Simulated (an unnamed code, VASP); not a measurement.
Si: VASP beside the unnamed code

```
Si
1.0
    -2.63919    0.00000    0.00000
    -1.31960   -2.28561    0.00000
     0.00000    0.00000   13.90947
Si
6
Direct
  0.33333 0.33333 0.90021
  0.33333 0.33333 0.24552
  0.33333 0.33333 0.57287
  0.66667 0.66667 0.08185
  0.66667 0.66667 0.40919
  0.66667 0.66667 0.73654
```

Alike in both runs: task single point; functional r2SCAN; k mesh 25 × 25 × 5; occupations gaussian, width 0.15 eV; no spin polarisation.

|  | VASP | unnamed code |
| --- | --- | --- |
| version | VASP 6.6.1 | unnamed code |
| potentials or method | VASP PAW PBE potentials, release 64 (Si) | scalar-relativistic, plane waves, PAW |
| plane-wave cutoff (eV) | 520 | 500 |
| valence electrons in the cell | 24 | 24 |

|  | VASP | unnamed code | unnamed code less VASP |
| --- | --- | --- | --- |
| gap on the k mesh at the Fermi level (eV) | none | none | - |
| pressure (GPa) | -1.1 | -1.1 | -0.03 |
| traceless stress, the component that is largest in VASP (GPa) | -0.47 | -0.49 | -0.026 |
| rms of the force components (eV/Å) | 0.068 | 0.070 | +0.0019 |

VASP's potentials were made for PBE, not for r2SCAN. Atom by atom the forces differ by 0.002 eV/Å (rms over components). A gap of «none» marks a metal or a gap that the smearing closes.

Time and hardware:

|  | VASP | unnamed code |
| --- | --- | --- |
| wall time | not given | 21 s |
| run on | 1 core | 2 threads |
| processor | Intel Xeon 8259CL | Intel Xeon 6975P-C (Granite Rapids) |
| launch command | `mpirun -np 1 vasp_std > vasp.out` | `dft run input.yaml --threads 2 --pin off --max-ram 5120MiB --backend cpu --events-out ev --progress --plain --runs-dir out` |

Each run was timed once on a host shared with other jobs, which can slow it. A time includes anything else that the run computed. The unnamed code was a development build. These times show the scale of the cost.
